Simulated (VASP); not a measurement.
# BAs2 (P4/mmm) in VASP: relaxation of cell and atoms with PBE

Aim: the relaxation of cell and atoms of BAs2 with PBE.

Everything below comes from runs of VASP 6.6.1. Logs are shortened: lines on timing, memory, paths and dates and some standing lists are left out, and cuts for length are marked.

### Step 1. The cell of the first run

Symmetry: P4/mmm, No. 123, tetragonal system. The conventional cell has a = 3.038 Å, b = 3.038 Å, c = 6.320 Å, α = 90.00°, β = 90.00°, γ = 90.00°. Within 3.2 Å of B (site symmetry 4/mmm) lie 8 As at 2.46 Å and 4 B at 3.04 Å. As (site symmetry 4mm) has 5 As at 2.39 to 3.04 Å and 4 B at 2.46 Å within 3.2 Å.

The cell was generated, and may not be a known phase.

### Step 2. Relaxation of cell and atoms, PBE

Input file INCAR:

```
SYSTEM = BAs2
PREC = Accurate
ENCUT = 600
EDIFF = 1E-7
ISMEAR = 0
SIGMA = 0.1
LREAL = .False.
LASPH = .True.
NELM = 100
ALGO = Normal
ISIF = 3
LWAVE = .False.
LCHARG = .False.
GGA = PE
IBRION = 2
NSW = 100
EDIFFG = -0.01
```

Input file KPOINTS:

```
Automatic mesh
0
Gamma
  16 16 8
  0 0 0
```

Input file POSCAR:

```
BAs2
1.0
    3.0378592467      0.0000000000      0.0000000000
    0.0000000000      3.0378592467      0.0000000000
    0.0000000000      0.0000000000      6.3198056686
B As
1 2
Direct
    0.0000000000      0.0000000000      0.0000000000
    0.5000000000      0.5000000000      0.1888225865
    0.5000000000      0.5000000000      0.8111774135
```

Potentials or basis: VASP PAW PBE potentials, release 64 (B, As).

Command:

```bash
> cat potpaw_PBE.64/B/POTCAR potpaw_PBE.64/As/POTCAR > POTCAR
> mpirun -np 1 vasp_std > vasp.out
```

OUTCAR:

```text
SYSTEM = BAs2
   PREC = Accurate
   ENCUT = 600
   EDIFF = 1E-7
   ISMEAR = 0
   LREAL = .False.
   LASPH = .True.
   NELM = 100
   ISIF = 3
   GGA = PE
   IBRION = 2
   NSW = 100
   EDIFFG = -0.01

 ion  position               nearest neighbor table
   1  0.000  0.000  0.000-   2 2.46   3 2.46   2 2.46   3 2.46   2 2.46   3 2.46   2 2.46   3 2.46

   2  0.500  0.500  0.189-   3 2.39   1 2.46   1 2.46   1 2.46   1 2.46
   3  0.500  0.500  0.811-   2 2.39   1 2.46   1 2.46   1 2.46   1 2.46

  LATTYP: Found a simple tetragonal cell.
 ALAT       =     3.0378592467
 C/A-ratio  =     2.0803484149

  Lattice vectors:

 A1 = (   3.0378592467,   0.0000000000,   0.0000000000)
 A2 = (   0.0000000000,   3.0378592467,   0.0000000000)
 A3 = (   0.0000000000,   0.0000000000,   6.3198056686)

Analysis of symmetry for initial positions (statically):
=====================================================================
 Subroutine PRICEL returns:
 Original cell was already a primitive cell.

 Routine SETGRP: Setting up the symmetry group for a
 simple tetragonal supercell.

 Subroutine GETGRP returns: Found 16 space group operations
 (whereof 16 operations were pure point group operations)
 out of a pool of 16 trial point group operations.

The static configuration has the point symmetry D_4h.

Analysis of symmetry for dynamics (positions and initial velocities):
=====================================================================
 Subroutine PRICEL returns:
 Original cell was already a primitive cell.

 Routine SETGRP: Setting up the symmetry group for a
 simple tetragonal supercell.

 Subroutine GETGRP returns: Found 16 space group operations
 (whereof 16 operations were pure point group operations)
 out of a pool of 16 trial point group operations.

The dynamic configuration has the point symmetry D_4h.

 Subroutine INISYM returns: Found 16 space group operations
 (whereof 16 operations are pure point group operations),
 and found     1 'primitive' translations

----------------------------------------------------------------------------------------

                                     Primitive cell

  volume of cell :      58.3229

  direct lattice vectors                    reciprocal lattice vectors
     3.037859247  0.000000000  0.000000000     0.329179175  0.000000000  0.000000000
     0.000000000  3.037859247  0.000000000     0.000000000  0.329179175  0.000000000
     0.000000000  0.000000000  6.319805669     0.000000000  0.000000000  0.158232714

  length of vectors
     3.037859247  3.037859247  6.319805669     0.329179175  0.329179175  0.158232714

  position of ions in fractional coordinates (direct lattice)
     0.000000000  0.000000000  0.000000000
     0.500000000  0.500000000  0.188822587
     0.500000000  0.500000000  0.811177413

  ion indices of the primitive-cell ions
   primitive index   ion index
                 1           1
                 2           2
                 3           3

----------------------------------------------------------------------------------------

 KPOINTS: Automatic mesh

Automatic generation of k-mesh.
 Grid dimensions read from file:
 generate k-points for:   16   16    8

 Generating k-lattice:

  Cartesian coordinates                     Fractional coordinates (reciprocal lattice)
     0.020573698  0.000000000  0.000000000     0.062500000  0.000000000  0.000000000
     0.000000000  0.020573698  0.000000000     0.000000000  0.062500000  0.000000000
     0.000000000  0.000000000  0.019779089     0.000000000  0.000000000  0.125000000

  Length of vectors
     0.020573698  0.020573698  0.019779089

  Shift w.r.t. Gamma in fractional coordinates (k-lattice)
     0.000000000  0.000000000  0.000000000

 Subroutine IBZKPT returns following result:
 ===========================================

 Found    225 irreducible k-points:

 Following reciprocal coordinates:
            Coordinates               Weight
  0.000000  0.000000  0.000000      1.000000
  0.062500  0.000000  0.000000      4.000000
  0.125000  0.000000  0.000000      4.000000
  0.187500  0.000000  0.000000      4.000000
  0.250000  0.000000  0.000000      4.000000
  0.312500  0.000000  0.000000      4.000000
[... 16 lines left out ...]
  0.437500  0.125000  0.000000      8.000000
  0.500000  0.125000  0.000000      4.000000
 [... further k-points ...]
   k-points           NKPTS =    225   k-points in BZ     NKDIM =    225   number of bands    NBANDS=     10
   number of dos      NEDOS =    301   number of ions     NIONS =      3
   total plane-waves  NPLWV =  28800
   dimension x,y,z NGX =    24 NGY =   24 NGZ =   50
   dimension x,y,z NGXF=    48 NGYF=   48 NGZF=  100
   ions per type =               1   2
   NGX,Y,Z   is equivalent  to a cutoff of  13.13, 13.13, 13.15 a.u.
   NGXF,Y,Z  is equivalent  to a cutoff of  26.27, 26.27, 26.31 a.u.
 SYSTEM =  BAs2
   PREC   = accura    normal or accurate (medium, high low for compatibility)
   ISTART =      0    job   : 0-new  1-cont  2-samecut
   ICHARG =      2    charge: 1-file 2-atom 10-const
   ISPIN  =      1    spin polarized calculation?
   LNONCOLLINEAR =      F non collinear calculations
   LSORBIT =      F    spin-orbit coupling
   LASPH  =      T    aspherical Exc in radial PAW
   ENCUT  =  600.0 eV  44.10 Ry    6.64 a.u.   6.07  6.07 12.62*2*pi/ulx,y,z
   NELM   =    100;   NELMIN=  2; NELMDL= -5     # of ELM steps
   EDIFF  = 0.1E-06   stopping-criterion for ELM
   LREAL  =      F    real-space projection
   EDIFFG = -.1E-01   stopping-criterion for IOM
   NSW    =    100    number of steps for IOM
   IBRION =      2    ionic relax: 0-MD 1-quasi-New 2-CG
   NFREE  =      1    steps in history (QN), initial steepest desc. (CG)
   ISIF   =      3    stress and relaxation
   ISYM   =      2    0-nonsym 1-usesym 2-fastsym
   POTIM  = 0.5000    time-step for ionic-motion
   TEBEG  =    0.0;   TEEND  =   0.0 temperature during run
   PSTRESS=    0.0 pullay stress
   NELECT =      13.0000    total number of electrons
   NUPDOWN=      -1.0000    fix difference up-down
   EMIN   =  10.00;   EMAX   =-10.00  energy-range for DOS
   EFERMI =   0.00;   METHOD = LEGACY
   ISMEAR =     0;   SIGMA  =   0.10  broadening in eV -4-tet -1-fermi 0-gaus
   EFERMI_NEDOS =   21; number of points for ismear=-14 and -15
   IALGO  =     38    algorithm
   IMIX   =      4    mixing-type and parameters
     AMIX     =   0.40;   BMIX     =  1.00
     AMIX_MAG =   1.60;   BMIX_MAG =  1.00
  volume/ion in A,a.u.               =      19.44       131.19
  Fermi-wavevector in a.u.,A,eV,Ry     =   0.992605  1.875751 13.405329  0.985264
  Thomas-Fermi vector in A             =   2.124428
   LORBIT       =      0    0 simple, 1 ext, 2 COOP (PROOUT), +10 PAW based schemes
   GGA     = PE    functional components
   LHFCALC =     F    Hartree Fock is set to
   AEXX    =    0.0000 exact exchange contribution
   IVDW    =     0    specifies the selected vdW correction
   LEPSILON=     F    determine dielectric tensor
   LRPA    =     F    only Hartree local field effects (RPA)
 conjugate gradient relaxation of ions
 non-spin polarized calculation
 Gauss-broadening in eV      SIGMA  =   0.10
  energy-cutoff  :      600.00
  volume of cell :       58.32
 maximum number of plane-waves:      1976
   NGX = 13   NGY = 13   NGZ = 25

--------------------------------------- Ionic step        1  -------------------------------------------

 number of electron      13.0000003 magnetization

 Free energy of the ion-electron system (eV)
  ---------------------------------------------------
  ext. energy  EPLUGINS =         0.00000000
  ---------------------------------------------------
  free energy    TOTEN  =       -13.35196609 eV

  energy without entropy =      -13.34902599  energy(sigma->0) =      -13.35049604

------------------------ aborting loop because EDIFF is reached ----------------------------------------

  FORCE on cell =-STRESS in cart. coord.  units (eV):
  Direction    XX          YY          ZZ          XY          YZ          ZX
  --------------------------------------------------------------------------------------
  -------------------------------------------------------------------------------------
  Total        0.2732002      0.2732002     -0.0246597      0.0000000      0.0000000      0.0000000
  in kB        7.5050334      7.5050334     -0.6774207      0.0000000      0.0000000      0.0000000
  external PRESSURE =       4.7775487 kB  Pullay stress =       0.0000000 kB
[... 170 lines left out ...]
  energy  without entropy=      -13.3499383080  energy(sigma->0) =      -13.35141430

--------------------------------------- Ionic step        6  -------------------------------------------

 number of electron      13.0000003 magnetization

 Free energy of the ion-electron system (eV)
  ---------------------------------------------------
  ext. energy  EPLUGINS =         0.00000000
  ---------------------------------------------------
  free energy    TOTEN  =       -13.35290002 eV

  energy without entropy =      -13.34994554  energy(sigma->0) =      -13.35142278

 E-fermi :   4.4694     XC(G=0):  -9.2730

 val. band max:        4.4592291041   @ k =   0.0000   0.0000   0.0000
 cond. band min:       4.4712351026   @ k =   0.5000   0.4375   0.2500
 fundamental gap:      0.0120059985
 Fermi energy:         4.4693980871

 k-point     1 :       0.0000    0.0000    0.0000
  band No.  band energies     occupation
      1     -11.2654      2.00000
      2      -7.2202      2.00000
      3      -1.6705      2.00000
      4       2.7818      2.00000
      5       2.7818      2.00000
      6       4.4592      1.11435
      7       5.1580      0.00000
      8       7.5850      0.00000
      9       7.5850      0.00000
     10       9.6912      0.00000
[... 287 lines left out ...]
 k-point    24 :       0.5000    0.1250    0.0000
  band No.  band energies     occupation
      1      -8.8110      2.00000
      2      -4.8844      2.00000
      3      -4.7664      2.00000
      4      -0.6022      2.00000
      5       0.4698      2.00000
      6       3.8348      2.00000
      7       4.5994      0.06609
      8       5.9926      0.00000
      9       7.4785      0.00000
     10       8.6951      0.00000

 [... further k-points ...]

------------------------ aborting loop because EDIFF is reached ----------------------------------------

  FORCE on cell =-STRESS in cart. coord.  units (eV):
  Direction    XX          YY          ZZ          XY          YZ          ZX
  --------------------------------------------------------------------------------------
  -------------------------------------------------------------------------------------
  Total       -0.0056283     -0.0056283     -0.0085363      0.0000000      0.0000000      0.0000000
  in kB       -0.1535589     -0.1535589     -0.2329005      0.0000000      0.0000000      0.0000000
  external PRESSURE =      -0.1800061 kB  Pullay stress =       0.0000000 kB
[... 18 lines left out ...]
  FREE ENERGIE OF THE ION-ELECTRON SYSTEM (eV)
  ---------------------------------------------------
  free  energy   TOTEN  =       -13.3529000173 eV

  energy  without entropy=      -13.3499455406  energy(sigma->0) =      -13.35142278

 reached required accuracy - stopping structural energy minimisation
```

Run time: 4.3 min. Hardware: 1 thread of Intel Xeon 8481C, shared host; peak memory 0.32 GiB.

What came out:

- Free energy: -13.3529 eV
- Relaxed volume: 19.57 Å³/atom
- Relaxed cell: a = 3.049 Å, b = 3.049 Å, c = 6.318 Å, α = 90.00°, β = 90.00°, γ = 90.00°
- Space group after relaxing (to 0.1 Å): P4/mmm (No. 123)
- Energy gained by relaxing: 0.3 meV/atom
- Ionic steps: 6
- Pressure after relaxing: 0.0 GPa
- Largest force after relaxing: 0.003 eV/Å
- Band gap on the k mesh: zero (an odd number of electrons rules out a gap without spin polarisation)

Forces on the atoms (eV/Å):
```
B    0.000  0.000  0.000
As   0.000  0.000  0.003
As   0.000  0.000 -0.003
```

The path:
```csv
step,energy change (eV),largest force (eV/Å),pressure (GPa),volume (Å³)
1,0.0000,0.0051,0.48,58.32
2,-0.0009,0.0164,-0.10,58.81
3,-0.0009,0.0124,0.02,58.71
4,-0.0009,0.0127,0.01,58.71
5,-0.0009,0.0136,-0.06,58.74
6,-0.0009,0.0033,-0.02,58.72
```

Final structure:
```cif
data_structure
_symmetry_space_group_name_H-M 'P 1'
_symmetry_Int_Tables_number 1
_cell_length_a 3.0486
_cell_length_b 3.0486
_cell_length_c 6.3184
_cell_angle_alpha 90.000
_cell_angle_beta 90.000
_cell_angle_gamma 90.000
_cell_volume 58.72
loop_
_atom_site_label
_atom_site_type_symbol
_atom_site_fract_x
_atom_site_fract_y
_atom_site_fract_z
_atom_site_occupancy
B1 B 0.00000 0.00000 0.00000 1
As1 As 0.50000 0.50000 0.18882 1
As2 As 0.50000 0.50000 0.81118 1
```

Levels at points of the mesh, in eV from the Fermi level:
| k point | band 3 | band 4 | band 5 | band 6 | band 7 | band 8 | band 9 | band 10 |
| --- | --- | --- | --- | --- | --- | --- | --- | --- |
| (0.00, 0.00, 0.00) | -6.14 | -1.69 | -1.69 | -0.01 | 0.69 | 3.12 | 3.12 | 5.22 |
| (0.50, 0.00, 0.00) | -9.43 | -5.31 | -4.19 | 0.74 | 1.83 | 1.98 | 3.65 | 3.93 |
| (0.50, 0.50, 0.00) | -6.86 | -6.86 | -5.18 | -2.38 | -2.38 | -2.26 | -0.36 | 3.16 |
| (0.00, 0.00, 0.50) | -5.10 | -1.67 | -1.67 | -1.38 | 0.10 | 2.98 | 2.98 | 4.28 |
| (0.50, 0.00, 0.50) | -9.54 | -5.47 | -3.28 | 1.62 | 1.83 | 1.87 | 1.98 | 3.71 |
| (0.50, 0.50, 0.50) | -6.83 | -6.83 | -5.17 | -2.58 | -2.58 | -1.43 | -0.44 | 3.67 |

Caveat: this functional lacks dispersion, which binds layers or chains, so the pressure and a relaxed spacing across them are unreliable; an odd number of electrons without spin polarisation forces a metal; a magnetic or distorted state may lie lower.
